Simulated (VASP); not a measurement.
LiGaIr, 6 atoms in the cell. The structure is hexagonal, space group P6_3/mmc (No. 194). The conventional cell has a = 4.041 Å, b = 4.041 Å, c = 5.445 Å, α = 90.00°, β = 90.00°, γ = 120.00°. Li (site symmetry -6m2) has 5 Ga at 2.33 to 2.72 Å and 6 Ir at 2.70 Å within 3.1 Å. Within 3.1 Å of Ga (site symmetry -6m2) lie 5 Li at 2.33 to 2.72 Å and 6 Ir at 2.70 Å. Within 3.6 Å of Ir (site symmetry -3m) lie 6 Li at 2.70 Å and 6 Ga at 2.70 Å and 2 Ir at 2.72 Å. 

| Item | Value |
| --- | --- |
| Program | VASP 6.6.1 |
| Task | single point |
| Functional | PBEsol |
| Potentials or basis | VASP PAW PBE potentials, release 64 (Li_sv, Ga_d, Ir) |
| Cutoff | 750 eV |
| k mesh | 3 × 3 × 2 |
| Occupations | fermi-dirac, width 0.1 eV |
| Spin | no spin polarisation |
| Dipole correction | no |
| Further INCAR settings | ALGO = Normal; EDIFF = 1e-06; NBANDS = 34 |

Potentials or basis: VASP PAW PBE potentials, release 64 (Li_sv, Ga_d, Ir).

The run is started by

```console
$ cat potpaw_PBE.64/Li_sv/POTCAR potpaw_PBE.64/Ga_d/POTCAR potpaw_PBE.64/Ir/POTCAR > POTCAR
$ mpirun -np 1 vasp_std > vasp.out
```

Hardware: 1 thread of Intel Xeon 8481C (shared host).

Q: Estimate the wall time of this run.

A: Run time: 39 s on 1 thread of Intel Xeon 8481C, on a shared host, peak memory 0.25 GiB. Counts: scf iterations 13, k points 6.
